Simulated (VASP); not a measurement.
Runs of VASP 6.6.1 on BeGeSb2. Symmetry: P3m1, No. 156, trigonal system. The conventional cell has a = 4.140 Å, b = 4.140 Å, c = 6.860 Å, α = 90.00°, β = 90.00°, γ = 120.00°. Within 3.2 Å of Be (site symmetry 3m) lie 4 Sb at 2.44 to 2.53 Å. Within 3.5 Å of Ge (site symmetry 3m) lie 4 Sb at 2.63 to 2.67 Å. Within 3.3 Å of Sb (site symmetry 3m) lie 1 Be at 2.53 Å and 3 Ge at 2.67 Å. Within 3.2 Å of Sb (site symmetry 3m) lie 3 Be at 2.44 Å and 1 Ge at 2.63 Å. 

| level | potentials or basis | cutoff (eV) | smearing | gap on the mesh (eV) | pressure (GPa) | largest force (eV/Å) |
| --- | --- | --- | --- | --- | --- | --- |
| LDA | VASP PAW LDA potentials, release 64 (Be, Ge_d, Sb) | 600 | fermi-dirac 0.02 eV | none | (a) | 0.12 |
| PBEsol | VASP PAW PBE potentials, release 64 (Be, Ge_d, Sb) | 600 | fermi-dirac 0.05 eV | none | -0.8 | 0.18 |
| PBEsol | VASP PAW PBE potentials, release 64 (Be, Ge_d, Sb) | 600 | fermi-dirac 0.02 eV | none | -0.8 | 0.18 |
| r2SCAN | VASP PAW PBE potentials, release 64 (Be, Ge_d, Sb) | 660 | fermi-dirac 0.02 eV | none | 0.2 | 0.03 |

Alike in all rows: task single point; no spin polarisation; cell as given; k mesh 6 × 6 × 4.

Question: Estimate the missing entries.

Answer: (a) -2.2.

Caveats: spin-orbit coupling is left out, which moves the levels of the heavy elements; the PAW data sets were made with another functional, which shifts forces and pressure a little (at least some runs); semilocal functionals underestimate gaps, and a narrow one can read as zero (at least some runs).

A k mesh can miss the band edges, and the runs leave out spin-orbit coupling on Ge, Sb.

A gap of «none» marks levels without a gap at the run's occupations.

Wall time of the runs with 4 atoms in the input: PBEsol single point (2 runs), 33 to 59 s each; LDA single point, 52 s; r2SCAN single point, 3.4 min. They ran on one MPI rank of AMD EPYC (Zen 3) or Intel Xeon 8481C. Launch command: `mpirun -np 1 vasp_std > vasp.out`. The times give a sense of scale, and aren't a controlled comparison. The hosts were shared with other jobs, which can slow a run.
